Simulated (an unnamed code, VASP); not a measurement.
YZr2 in VASP and in the unnamed code

```
CELL_PARAMETERS angstrom
3.78211 0.00000 0.00000
0.00000 3.78211 0.00000
0.00000 0.00000 12.08427
ATOMIC_POSITIONS crystal
Y 0.00000 0.00000 0.00000
Y 0.50000 0.50000 0.50000
Zr 0.00000 0.50000 0.21358
Zr 0.00000 0.50000 0.71358
Zr 0.50000 0.00000 0.28642
Zr 0.50000 0.00000 0.78642
```

Alike in both runs: functional PBE; k mesh 10 × 10 × 4; occupations gaussian, width 0.1 eV; no spin polarisation.

The unnamed code relaxed the structure, and its values are those at the end. VASP's run is a single point on that final structure, the one shown.

```csv
,VASP,unnamed code
version,VASP 6.6.1,unnamed code
potentials or method,"VASP PAW PBE potentials, release 64 (Y_sv, Zr_sv)","scalar-relativistic, plane waves, PAW"
plane-wave cutoff (eV),520,420
valence electrons in the cell,70,70
```

```tsv
	VASP	unnamed code	unnamed code less VASP
gap on the k mesh at the Fermi level (eV)	none	none	-
pressure (GPa)	0.0	0.0	-0.01
rms of the force components (eV/Å)	0.005	0.000	-0.0046
```

A gap of «none» marks a metal or a gap that the smearing closes.

Time and hardware:

- unnamed code: 179 s of wall time on 1 thread of an Arm Neoverse V1, started by `dft run input.yaml --threads 1 --pin off --max-ram 2560MiB --backend cpu --events-out ev --progress --plain --runs-dir out`.

Each time is that of a single run on a shared host, so it is rough. The unnamed code's time covers its whole relaxation, of 6 steps. The unnamed code was a development build. These times show the scale of the cost.
